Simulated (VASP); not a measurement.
Input of a VASP 6.6.1 run:

Contents of POSCAR:

```
IO
1.0
    0.0000000000      2.6233837283      2.6233837283
    2.6233837283      0.0000000000      2.6233837283
    2.6233837283      2.6233837283      0.0000000000
I O
1 1
Direct
    0.0000000000      0.0000000000      0.0000000000
    0.5000000000      0.5000000000      0.5000000000
```

INCAR.step1

```
PREC = Accurate
ENCUT = 660
ISMEAR = -1
SIGMA = 0.1
LREAL = False
LASPH = True
NELM = 120
NBANDS = 14
GGA = PE
ALGO = Normal
EDIFF = 1E-5
LWAVE = True
LCHARG = False
GGA_COMPAT = False
```

File INCAR.step2:

```
PREC = Accurate
ENCUT = 660
EDIFF = 1E-6
ISMEAR = -1
SIGMA = 0.1
LREAL = False
LASPH = True
NELM = 120
ALGO = Normal
ISIF = 2
LWAVE = False
LCHARG = False
METAGGA = R2SCAN
LMIXTAU = True
NBANDS = 14
ISTART = 1
GGA_COMPAT = False
```

The input KPOINTS:

```
Automatic mesh
0
Gamma
  11 11 11
```

Potentials or basis: VASP PAW PBE potentials, release 64 (I, O).

The run is started by

```console
$ cat potpaw_PBE.64/I/POTCAR potpaw_PBE.64/O/POTCAR > POTCAR
$ cp INCAR.step1 INCAR
$ mpirun -np 1 vasp_std > vasp.out
$ cp INCAR.step2 INCAR
$ mpirun -np 1 vasp_std > vasp.out
```

**Question.** Estimate the pressure.

**Answer.** 3.2 GPa.

**Question.** Estimate the band gap on the k mesh.

**Answer.** Zero (an odd number of electrons rules out a gap without spin polarisation).

Caveat: the cell stands under pressure; the PAW data sets were made with another functional, which shifts forces and pressure a little; spin-orbit coupling is left out, which moves the levels of the heavy elements; an odd number of electrons without spin polarisation forces a metal; a magnetic or distorted state may lie lower.

Run time: the r2SCAN single point behind this (2 atoms in its input) took 95 s on one MPI rank of Intel Xeon 8481C. The host was shared, so the time is rough.
